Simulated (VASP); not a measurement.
A run of VASP 6.6.1 is set up as follows.

Contents of INCAR:

```
SYSTEM = Fe
ALGO = Normal
EDIFF = 1E-6
ENCUT = 600
GGA = PE
GGA_COMPAT = .FALSE.
ISIF = 2
ISMEAR = -1
ISPIN = 2
LASPH = .TRUE.
LCHARG = .TRUE.
LELF = .TRUE.
LMAXMIX = 4
LORBIT = 11
LREAL = .FALSE.
LVHAR = .TRUE.
LWAVE = .FALSE.
MAGMOM = 4
NBANDS = 14
NELM = 200
PREC = Accurate
SIGMA = 5E-4
```

File KPOINTS:

```
k-points
0
G
  15 15 15
  0 0 0
```

Contents of POSCAR:

```
Fe
1.0
   -1.4430000000      1.4430000000      1.4430000000
    1.4430000000     -1.4430000000      1.4430000000
    1.4430000000      1.4430000000     -1.4430000000
Fe
1
Direct
    0.0000000000      0.0000000000      0.0000000000
```

Potentials or basis: VASP PAW PBE potentials, release 64 (Fe).

Command:

```console
$ cat potpaw_PBE.64/Fe/POTCAR > POTCAR
$ mpirun -np 1 vasp_std > vasp.out
```

Q: What does it give for the site moments?

A: Fe +2.28 μB.

Q: Predict the net moment.

A: 2.27 μB per cell.

Caveat: the cell stands under tension.

Time and hardware: the PBE single point behind this took 31 s of wall time on one MPI rank of Intel Xeon 8481C. The host was shared, so the time is rough.
